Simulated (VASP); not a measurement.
# AlGa3Sb4 (P-43m) in VASP: relaxation of cell and atoms with PBE

Aim: the relaxation of cell and atoms of AlGa3Sb4 with PBE.

Everything below comes from runs of VASP 6.6.1. Logs are shortened: lines on timing, memory, paths and dates and some standing lists are left out, and cuts for length are marked.

## 1. The cell of the first run

It takes space group P-43m (No. 215, cubic). The conventional cell has a = 5.734 Å, b = 5.734 Å, c = 5.734 Å, α = 90.00°, β = 90.00°, γ = 90.00°. Al (site symmetry -43m) has 4 Sb at 2.43 Å within 3.2 Å. Within 3.3 Å of Ga (site symmetry -42m) lie 4 Sb at 2.50 Å. Sb (site symmetry 3m) has 1 Al at 2.43 Å and 3 Ga at 2.50 Å within 3.2 Å.

## 2. Relaxation of cell and atoms, PBE

File INCAR:

```
PREC = Accurate
ENCUT = 500
EDIFF = 1E-7
ISMEAR = 0
SIGMA = 0.1
LREAL = False
LASPH = True
NELM = 120
ALGO = Normal
ISIF = 3
LWAVE = False
LCHARG = False
GGA = PE
IBRION = 2
NSW = 100
EDIFFG = -0.05
GGA_COMPAT = False
NELMIN = 4
```

File KPOINTS:

```
regular mesh
0
Gamma
  4 4 4
```

File POSCAR:

```
AlGa3Sb4
1.0
    5.7337330051      0.0000000000      0.0000000000
    0.0000000000      5.7337330051      0.0000000000
    0.0000000000      0.0000000000      5.7337330051
Al Ga Sb
1 3 4
Direct
    0.0000000000      0.0000000000      0.0000000000
    0.5000000000      0.5000000000      0.0000000000
    0.5000000000      0.0000000000      0.5000000000
    0.0000000000      0.5000000000      0.5000000000
    0.7557144200      0.7557144200      0.2442855800
    0.7557144200      0.2442855800      0.7557144200
    0.2442855800      0.7557144200      0.7557144200
    0.2442855800      0.2442855800      0.2442855800
```

Potentials or basis: VASP PAW PBE potentials, release 64 (Al, Ga_d, Sb_d_GW).

Started as:

```sh
cat potpaw_PBE.64/Al/POTCAR potpaw_PBE.64/Ga_d/POTCAR potpaw_PBE.64/Sb_d_GW/POTCAR > POTCAR
mpirun -np 1 vasp_std > vasp.out
```

OUTCAR:

```text
PREC = Accurate
   ENCUT = 500
   EDIFF = 1E-7
   ISMEAR = 0
   LREAL = False
   LASPH = True
   NELM = 120
   ISIF = 3
   GGA = PE
   IBRION = 2
   NSW = 100
   EDIFFG = -0.05
   NELMIN = 4

 ion  position               nearest neighbor table
   1  0.000  0.000  0.000-   5 2.43   6 2.43   7 2.43   8 2.43
   2  0.500  0.500  0.000-   5 2.50   6 2.50   7 2.50   8 2.50
   3  0.500  0.000  0.500-   5 2.50   6 2.50   7 2.50   8 2.50
   4  0.000  0.500  0.500-   5 2.50   6 2.50   7 2.50   8 2.50
   5  0.756  0.756  0.244-   1 2.43   2 2.50   3 2.50   4 2.50
   6  0.756  0.244  0.756-   1 2.43   2 2.50   3 2.50   4 2.50
   7  0.244  0.756  0.756-   1 2.43   2 2.50   3 2.50   4 2.50
   8  0.244  0.244  0.244-   1 2.43   2 2.50   3 2.50   4 2.50

  LATTYP: Found a simple cubic cell.
 ALAT       =     5.7337330051

  Lattice vectors:

 A1 = (   5.7337330051,   0.0000000000,   0.0000000000)
 A2 = (   0.0000000000,   5.7337330051,   0.0000000000)
 A3 = (   0.0000000000,   0.0000000000,   5.7337330051)

Analysis of symmetry for initial positions (statically):
=====================================================================
 Subroutine PRICEL returns:
 Original cell was already a primitive cell.

 Routine SETGRP: Setting up the symmetry group for a
 simple cubic supercell.

 Subroutine GETGRP returns: Found 24 space group operations
 (whereof 24 operations were pure point group operations)
 out of a pool of 48 trial point group operations.

The static configuration has the point symmetry T_d .

Analysis of symmetry for dynamics (positions and initial velocities):
=====================================================================
 Subroutine PRICEL returns:
 Original cell was already a primitive cell.

 Routine SETGRP: Setting up the symmetry group for a
 simple cubic supercell.

 Subroutine GETGRP returns: Found 24 space group operations
 (whereof 24 operations were pure point group operations)
 out of a pool of 48 trial point group operations.

The dynamic configuration has the point symmetry T_d .

 Subroutine INISYM returns: Found 24 space group operations
 (whereof 24 operations are pure point group operations),
 and found     1 'primitive' translations

----------------------------------------------------------------------------------------

                                     Primitive cell

  volume of cell :     188.5005

  direct lattice vectors                    reciprocal lattice vectors
     5.733733005  0.000000000  0.000000000     0.174406447  0.000000000  0.000000000
     0.000000000  5.733733005  0.000000000     0.000000000  0.174406447  0.000000000
     0.000000000  0.000000000  5.733733005     0.000000000  0.000000000  0.174406447

[... 67 lines left out ...]
   ions per type =               1   3   4
   NGX,Y,Z   is equivalent  to a cutoff of  12.18, 12.18, 12.18 a.u.
   NGXF,Y,Z  is equivalent  to a cutoff of  24.36, 24.36, 24.36 a.u.
 SYSTEM =  unknown system
   PREC   = accura    normal or accurate (medium, high low for compatibility)
   ISTART =      0    job   : 0-new  1-cont  2-samecut
   ICHARG =      2    charge: 1-file 2-atom 10-const
   ISPIN  =      1    spin polarized calculation?
   LNONCOLLINEAR =      F non collinear calculations
   LSORBIT =      F    spin-orbit coupling
   LASPH  =      T    aspherical Exc in radial PAW
   ENCUT  =  500.0 eV  36.75 Ry    6.06 a.u.  10.45 10.45 10.45*2*pi/ulx,y,z
   NELM   =    120;   NELMIN=  4; NELMDL= -5     # of ELM steps
   EDIFF  = 0.1E-06   stopping-criterion for ELM
   LREAL  =      F    real-space projection
   EDIFFG = -.5E-01   stopping-criterion for IOM
   NSW    =    100    number of steps for IOM
   IBRION =      2    ionic relax: 0-MD 1-quasi-New 2-CG
   NFREE  =      1    steps in history (QN), initial steepest desc. (CG)
   ISIF   =      3    stress and relaxation
   ISYM   =      2    0-nonsym 1-usesym 2-fastsym
   POTIM  = 0.5000    time-step for ionic-motion
   TEBEG  =    0.0;   TEEND  =   0.0 temperature during run
   PSTRESS=    0.0 pullay stress
   NELECT =     102.0000    total number of electrons
   NUPDOWN=      -1.0000    fix difference up-down
   EMIN   =  10.00;   EMAX   =-10.00  energy-range for DOS
   EFERMI =   0.00;   METHOD = LEGACY
   ISMEAR =     0;   SIGMA  =   0.10  broadening in eV -4-tet -1-fermi 0-gaus
   EFERMI_NEDOS =   21; number of points for ismear=-14 and -15
   IALGO  =     38    algorithm
   IMIX   =      4    mixing-type and parameters
     AMIX     =   0.40;   BMIX     =  1.00
     AMIX_MAG =   1.60;   BMIX_MAG =  1.00
  volume/ion in A,a.u.               =      23.56       159.01
  Fermi-wavevector in a.u.,A,eV,Ry     =   1.334046  2.520981 24.213994  1.779678
  Thomas-Fermi vector in A             =   2.462857
   LORBIT       =      0    0 simple, 1 ext, 2 COOP (PROOUT), +10 PAW based schemes
   GGA     = PE    functional components
   LHFCALC =     F    Hartree Fock is set to
   AEXX    =    0.0000 exact exchange contribution
   IVDW    =     0    specifies the selected vdW correction
   LEPSILON=     F    determine dielectric tensor
   LRPA    =     F    only Hartree local field effects (RPA)
 conjugate gradient relaxation of ions
 non-spin polarized calculation
 Gauss-broadening in eV      SIGMA  =   0.10
  energy-cutoff  :      500.00
  volume of cell :      188.50
 maximum number of plane-waves:      4828
 NGX is ok and might be reduce to    42

--------------------------------------- Ionic step        1  -------------------------------------------

 number of electron     102.0000045 magnetization

 Free energy of the ion-electron system (eV)
  ---------------------------------------------------
  ext. energy  EPLUGINS =         0.00000000
  ---------------------------------------------------
  free energy    TOTEN  =       -27.71162458 eV

  energy without entropy =      -27.71161419  energy(sigma->0) =      -27.71161939

 E-fermi :   5.9626     XC(G=0): -10.0790

 val. band max:        5.7131911147   @ k =   0.0000   0.0000   0.0000
 cond. band min:       6.2042556936   @ k =   0.0000   0.0000   0.0000
 fundamental gap:      0.4910645788
 Fermi energy:         5.9625713837

 k-point     1 :       0.0000    0.0000    0.0000
  band No.  band energies     occupation
      1     -23.1942      2.00000
      2     -23.1942      2.00000
      3     -23.1937      2.00000
      4     -23.1867      2.00000
      5     -23.1867      2.00000
      6     -23.1867      2.00000
[... 838 lines left out ...]
--------------------------------------- Ionic step        6  -------------------------------------------

 number of electron     101.9999829 magnetization

 Free energy of the ion-electron system (eV)
  ---------------------------------------------------
  ext. energy  EPLUGINS =         0.00000000
  ---------------------------------------------------
  free energy    TOTEN  =       -30.35429203 eV

  energy without entropy =      -30.35159065  energy(sigma->0) =      -30.35294134

 E-fermi :   3.4708     XC(G=0):  -8.9613

 val. band max:        3.4542025294   @ k =   0.0000   0.0000   0.0000
 cond. band min:       3.7587940902   @ k =   0.5000   0.5000   0.5000
 fundamental gap:      0.3045915608
 Fermi energy:         3.4708102631

 k-point     1 :       0.0000    0.0000    0.0000
  band No.  band energies     occupation
      1     -25.1497      2.00000
      2     -25.1497      2.00000
      3     -25.1465      2.00000
      4     -25.1465      2.00000
      5     -25.1465      2.00000
      6     -25.1429      2.00000
[... 664 lines left out ...]
  FREE ENERGIE OF THE ION-ELECTRON SYSTEM (eV)
  ---------------------------------------------------
  free  energy   TOTEN  =       -30.3542920321 eV

  energy  without entropy=      -30.3515906518  energy(sigma->0) =      -30.35294134

 reached required accuracy - stopping structural energy minimisation
```

It took 14 min on 1 thread of Intel Xeon Platinum 8259CL at 2.50GHz (Skylake/Cascade Lake), shared host; peak memory 0.33 GiB.

What came out:

```yaml
Free_energy: -30.3543 eV
Relaxed_volume: 30.08 Å³/atom
Relaxed_cell: a = 6.220 Å, b = 6.220 Å, c = 6.220 Å, α = 90.00°, β = 90.00°, γ = 90.00°
Space_group_after_relaxing_to_0.1_Å: P-43m (No. 215)
Energy_gained_by_relaxing: 330.3 meV/atom
Ionic_steps: 6
Pressure_after_relaxing: -0.2 GPa
Largest_force_after_relaxing: 0.021 eV/Å
Band_gap_on_the_k_mesh: 0.04 eV
```

Forces in eV/Å, atoms in the order of the input:
```
Al   0.000  0.000  0.000
Ga   0.000  0.000  0.000
Ga   0.000  0.000  0.000
Ga   0.000  0.000  0.000
Sb  -0.012 -0.012  0.012
Sb  -0.012  0.012 -0.012
Sb   0.012 -0.012 -0.012
Sb   0.012  0.012  0.012
```

The path:
| step | energy change (eV) | largest force (eV/Å) | pressure (GPa) | volume (Å³) |
| --- | --- | --- | --- | --- |
| 1 | 0.0000 | 1.1177 | 19.78 | 188.50 |
| 2 | -1.9241 | 0.0261 | -5.05 | 279.50 |
| 3 | -2.6311 | 0.2498 | -0.07 | 240.27 |
| 4 | -2.6306 | 0.2382 | -0.26 | 241.39 |
| 5 | -2.6393 | 0.1201 | -0.22 | 241.00 |
| 6 | -2.6427 | 0.0205 | -0.16 | 240.65 |

Final structure:
```cif
data_structure
_symmetry_space_group_name_H-M 'P 1'
_symmetry_Int_Tables_number 1
_cell_length_a 6.2201
_cell_length_b 6.2201
_cell_length_c 6.2201
_cell_angle_alpha 90.000
_cell_angle_beta 90.000
_cell_angle_gamma 90.000
_cell_volume 240.65
loop_
_atom_site_label
_atom_site_type_symbol
_atom_site_fract_x
_atom_site_fract_y
_atom_site_fract_z
_atom_site_occupancy
Al1 Al 0.00000 0.00000 0.00000 1
Ga1 Ga 0.50000 0.50000 0.00000 1
Ga2 Ga 0.50000 0.00000 0.50000 1
Ga3 Ga 0.00000 0.50000 0.50000 1
Sb1 Sb 0.75016 0.75016 0.24984 1
Sb2 Sb 0.75016 0.24984 0.75016 1
Sb3 Sb 0.24984 0.75016 0.75016 1
Sb4 Sb 0.24984 0.24984 0.24984 1
```

Levels at points of the mesh, in eV from the valence-band top:
| k point | band 49 | band 50 | band 51 | band 52 | band 53 | band 54 |
| --- | --- | --- | --- | --- | --- | --- |
| (0.00, 0.00, 0.00) | 0.00 | 0.00 | 0.00 | 0.04 | 0.91 | 0.91 |
| (0.50, 0.00, 0.00) | -1.51 | -1.45 | -1.45 | 1.30 | 1.50 | 2.69 |
| (0.50, 0.50, 0.00) | -1.10 | -1.10 | -1.03 | 1.87 | 2.01 | 2.01 |
| (0.50, 0.50, 0.50) | -0.98 | -0.98 | -0.98 | 0.35 | 0.35 | 0.35 |

Caveat: the volume moved by over 15 % at a fixed basis, so the end points are rough; semilocal functionals underestimate gaps, and a narrow one can read as zero; spin-orbit coupling is left out, which moves the levels of the heavy elements; the relaxation stopped at a loose force limit of 0.05 eV/Å, so its end isn't a converged minimum. A k mesh can miss the band edges.

The gap in the log of VASP goes by the Fermi energy; the results here count the filled bands.